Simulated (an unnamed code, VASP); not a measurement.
# Two plane-wave programs on SnO

```
Sn O
1.0
     3.91192    0.00000    0.00000
     0.00000    3.91192    0.00000
     0.00000    0.00000    4.83457
Sn O
2 2
Direct
  0.00000 0.50000 0.24575
  0.50000 0.00000 0.75425
  0.00000 0.00000 0.00000
  0.50000 0.50000 0.00000
```

Alike in both runs: task single point; functional LDA; k mesh 12 × 12 × 10; occupations gaussian, width 0.15 eV; no spin polarisation.

|  | VASP | unnamed code |
| --- | --- | --- |
| version | VASP 6.6.1 | unnamed code |
| potentials or method | VASP PAW LDA potentials, release 64 (Sn_d, O) | scalar-relativistic, plane waves, PAW |
| plane-wave cutoff (eV) | 520 | 520 |
| valence electrons in the cell | 40 | 40 |

|  | VASP | unnamed code | unnamed code less VASP |
| --- | --- | --- | --- |
| gap on the k mesh at the Fermi level (eV) | 0.18 | 0.20 | +0.020 |
| least direct gap on the mesh (eV) | 1.88 | 1.91 | +0.029 |
| pressure (GPa) | -9.2 | -9.5 | -0.25 |
| traceless stress, the component that is largest in VASP (GPa) | 1.31 | 1.29 | -0.019 |
| rms of the force components (eV/Å) | 0.519 | 0.557 | +0.0379 |

LDA's correlation is that of Perdew and Zunger in VASP and of Perdew and Wang (1992) in the unnamed code. Atom by atom the forces differ by 0.038 eV/Å (rms over components).

Run times:

|  | VASP | unnamed code |
| --- | --- | --- |
| wall time | not given | 9.5 s |
| run on | 1 core | 1 thread |
| processor | Intel Xeon Platinum 8488C (Sapphire Rapids) | Intel Xeon 6975P-C (Granite Rapids) |
| launch command | `mpirun -np 1 vasp_std > vasp.out` | `dft run input.yaml --threads 1 --pin off --max-ram 2048MiB --backend cpu --events-out ev --progress --plain --runs-dir out` |

Each run was timed once on a shared host, so it is rough. A run may also have computed things that aren't shown. The unnamed code was a development build.
